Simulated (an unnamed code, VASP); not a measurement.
# PtSe2 in VASP and in the unnamed code

File INCAR:

```
SYSTEM = PtSe2
PREC = Accurate ; ENCUT = 400
EDIFF = 1E-6 ; ISMEAR = 0
SIGMA = 0.1 ; LREAL = .FALSE.
LASPH = .TRUE. ; NELM = 120
ALGO = Normal ; ISIF = 2
LWAVE = .FALSE. ; LCHARG = .FALSE.
LDIPOL = .TRUE. ; IDIPOL = 3
DIPOL = 0.5 0.5 0.297 ; GGA = PE
IVDW = 12 ; NBANDS = 18
GGA_COMPAT = .FALSE. ; NELMDL = -8
```

The input KPOINTS:

```
regular mesh
0
G
  9 9 1
  0 0 0
```

File POSCAR:

```
PtSe2
1.0
    3.5659183188      0.0000000000      0.0000000000
   -1.7829591594      3.0881758519      0.0000000000
    0.0000000000      0.0000000000     18.5146311314
Pt Se
1 2
Direct
    0.0000000000      0.0000000000      0.2974574825
    0.3333333333      0.6666666667      0.3788696130
    0.3333333333      0.6666666667      0.2160453520
```

Input for the unnamed code:

```yaml
crystal:
  lattice:
    - [3.5659183384, 0.0, 0.0]
    - [-1.7829591692, 3.0881758689, 0.0]
    - [0.0, 0.0, 18.5146311005]
  atoms:
    - { symbol: Pt, position: [0.0, 0.0, 0.2974574822] }
    - { symbol: Se, position: [0.3333333333, 0.6666666667, 0.378869612] }
    - { symbol: Se, position: [0.3333333333, 0.6666666667, 0.2160453524] }
basis:
  ecutwfc: 420
kpoints:
  mp_grid: { grid: [9, 9, 1] }
hamiltonian:
  xc: pbe
  pseudopotentials: { kind: paw, paw: { folder: soft_1 } }
  dispersion: d3bj
scf:
  occupations: { method: gaussian, width: 0.1 }
output:
  forces: true
  eigenvalues: true
efield:
  axis: 3
  dipole_correction: true
  ramp_width: 0.04
```

Alike in both runs: task single point; functional PBE; dispersion D3(BJ); k mesh 9 × 9 × 1; occupations gaussian, width 0.1 eV; no spin polarisation.

|  | VASP | unnamed code |
| --- | --- | --- |
| version | VASP 6.6.1 | unnamed code |
| potentials or method | VASP PAW PBE potentials, release 64 (Pt, Se), cutoff 400 eV | scalar-relativistic, plane waves, PAW |
| valence electrons in the cell | 22 | 50 |

The unnamed code gave:

* gap on the k mesh at the Fermi level (eV): none
* rms of the force components (eV/Å): 0.014

Estimate VASP's values.

gap on the k mesh at the Fermi level (eV): none; rms of the force components (eV/Å): 0.016.

Atom by atom the forces differ by 0.003 eV/Å (rms over components). A gap of «none» marks a metal or a gap that the smearing closes. VASP's potentials hold 22 valence electrons a cell and the unnamed code's 50, so a difference there can come from the potentials and not from the codes.

Spin-orbit coupling is off throughout.

Cost of the runs:

|  | VASP | unnamed code |
| --- | --- | --- |
| wall time | not given | 3.6 s |
| run on | 1 core | 2 threads |
| processor | Intel Xeon 8259CL | Intel Xeon Platinum 8488C (Sapphire Rapids) |
| launch command | `mpirun -np 1 vasp_std > vasp.out` | `dft run input.yaml --threads 2 --pin off --max-ram 6144MiB --backend cpu --events-out ev --progress --plain --runs-dir out` |

Each time is that of a single run on a shared host, so it is rough. A run may also have computed things that aren't shown. The unnamed code was a development build. These times show the scale of the cost.
